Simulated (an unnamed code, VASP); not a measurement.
## Au in VASP and in the unnamed code

```xyz
2
Lattice="1.4769 -2.5089 0.0207 1.4630 2.5012 -0.0971 -0.1324 -0.1128 5.0823" Properties=species:S:1:pos:R:3 pbc="T T T"
Au    1.3615   -0.9128    1.2178
Au    1.4461    0.7923    3.7881
```

Alike in both runs: task single point; functional PBEsol; k mesh 14 × 14 × 8; occupations gaussian, width 0.1 eV; no spin polarisation.

```csv
,VASP,unnamed code
version,VASP 6.6.1,unnamed code
potentials or method,"VASP PAW PBE potentials, release 64 (Au)","scalar-relativistic, plane waves, PAW"
plane-wave cutoff (eV),500,420
valence electrons in the cell,22,38
```

The unnamed code gave:

- gap on the k mesh at the Fermi level (eV): none
- pressure (GPa): -10.9
- traceless stress, the component that is largest in VASP (GPa): 1.35
- rms of the force components (eV/Å): 0.234

Question: What did VASP give for the same quantities?

Answer: gap on the k mesh at the Fermi level (eV): none; pressure (GPa): -11.1; traceless stress, the component that is largest in VASP (GPa): 1.35; rms of the force components (eV/Å): 0.232.

VASP's potentials were made for PBE, not for PBEsol. Atom by atom the forces differ by 0.002 eV/Å (rms over components). A gap of «none» marks a metal or a gap that the smearing closes. VASP's potentials hold 22 valence electrons a cell and the unnamed code's 38, so a difference there can come from the potentials and not from the codes.

Neither program's run includes spin-orbit coupling.

Run times:

- unnamed code: 31 s of wall time on 1 thread (processor not recorded), started by `dft run input.yaml --threads 1 --pin off --max-ram 1331MiB --backend cpu --events-out ev --progress --plain --runs-dir out`.

Each time is that of a single run on a shared host, so it is rough. A run may also have computed things that aren't shown. The unnamed code was a development build.
